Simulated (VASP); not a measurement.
A run of VASP 6.6.1 is set up as follows.

File INCAR:

```
PREC     = Accurate       # precision mode
ENCUT    = 500            # plane-wave cutoff, eV
EDIFF    = 1E-6           # SCF threshold, eV
ISMEAR   = 0              # smearing method
SIGMA    = 0.2            # smearing width, eV
LREAL    = False          # projectors in reciprocal space
LASPH    = True           # aspherical terms in the spheres
NELM     = 120            # most SCF steps
ALGO     = Normal         # electronic algorithm
ISIF     = 2              # what is computed and relaxed
LWAVE    = False          # write WAVECAR
LCHARG   = False          # write CHGCAR
GGA      = PE             # functional
NBANDS   = 40             # bands
GGA_COMPAT= False
```

Contents of KPOINTS:

```
regular mesh
0
Gamma
  3 3 4
```

File POSCAR:

```
ZnCdSe4S2
1.0
    7.0468374273      0.0000000000      0.0000000000
    0.0000000000      7.0468374273      0.0000000000
    0.0000000000      0.0000000000      4.6058444213
Zn Cd Se S
1 1 4 2
Direct
    0.0000000000      0.0000000000      0.0000000000
    0.5000000000      0.5000000000      0.0000000000
    0.1779591561      0.6954452335      0.1437708436
    0.8220408439      0.3045547665      0.1437708436
    0.3045547665      0.1779591561      0.8562291564
    0.6954452335      0.8220408439      0.8562291564
    0.0000000000      0.5000000000     -0.1286083822
    0.5000000000      0.0000000000      1.1286083822
```

Potentials or basis: VASP PAW PBE potentials, release 64 (Zn, Cd, Se, S).

Run with:

```bash
$ cat potpaw_PBE.64/Zn/POTCAR potpaw_PBE.64/Cd/POTCAR potpaw_PBE.64/Se/POTCAR potpaw_PBE.64/S/POTCAR > POTCAR
$ mpirun -np 1 vasp_std > vasp.out
```

(1) What does it give for the largest force?

(2) Estimate the pressure.

(3) Estimate the band gap on the k mesh.

Answers

(1) 0.049 eV/Å.

(2) 0.1 GPa.

(3) 0.50 eV.

Timing: the PBE single point behind this (8 atoms in its input) took 95 s of wall time on one MPI rank of Intel Xeon 8481C. The host was shared with other jobs.
